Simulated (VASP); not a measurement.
Set up this calculation in VASP 6.6.1, as the native input.

```
Task                   : single point
Functional             : revPBE
Potentials or basis    : VASP PAW PBE potentials, release 64 (Sr_sv, Si, In_d)
Cutoff                 : 400 eV
k mesh                 : 4 × 4 × 3, shifted
Occupations            : fermi-dirac, width 0.1 eV
Spin                   : no spin polarisation
Dipole correction      : no
Further INCAR settings : ALGO = Normal; EDIFF = 1e-06; NBANDS = 49
```

The structure of Sr4In2Si3 (a cell with a defect) lies in POSCAR:

```
Sr4In2Si3
1.0
    0.0073610000      6.1497410000     -0.0030640000
    5.3293730000     -3.0684750000      0.0049010000
    1.9927230000      0.0064930000     -8.2003860000
Sr Si In
4 3 2
Direct
    0.5068130000      0.7208270000      0.6194540000
    0.7912850000      0.2859320000      0.8571710000
    0.5100900000      0.2956500000      0.3523370000
    0.2182150000      0.7058800000      0.1430320000
    0.9892740000      0.7233620000      0.5178490000
    0.7146270000      0.7400340000      0.9945860000
    0.9999300000      0.2751690000      0.4956490000
    0.1430420000      0.9725060000      0.7643460000
    0.8454740000      0.9988290000      0.2596410000
```

These files were run (other wordings do the same):

INCAR

```
SYSTEM = Sr4In2Si3
  PREC = Accurate
  ENCUT = 400
  EDIFF = 1E-6
  ISMEAR = -1
  SIGMA = 0.1
  LREAL = .FALSE.
  LASPH = .TRUE.
  NELM = 120
  ALGO = Normal
  ISIF = 2
  LWAVE = .FALSE.
  LCHARG = .FALSE.
  GGA = RE
  NBANDS = 49
  GGA_COMPAT = .FALSE.
```

KPOINTS

```
Automatic mesh
0
Gamma
  4 4 3
  0 0 0.5
```

Potentials or basis: VASP PAW PBE potentials, release 64 (Sr_sv, Si, In_d).

Command:

```console
$ cat potpaw_PBE.64/Sr_sv/POTCAR potpaw_PBE.64/Si/POTCAR potpaw_PBE.64/In_d/POTCAR > POTCAR
$ mpirun -np 1 vasp_std > vasp.out
```

It gave:

* Pressure: 1.1 GPa
* Largest force: 1.279 eV/Å
* Band gap on the k mesh: zero (bands 39 and 40 overlap by 0.51 eV)

Caveat: the PAW data sets were made with another functional, which shifts forces and pressure a little; spin-orbit coupling is left out, which moves the levels of the heavy elements.

Run time: 3.9 min on 1 thread of Intel(R) Xeon(R) Processor (Emerald Rapids) (shared host), peak memory 0.41 GiB.
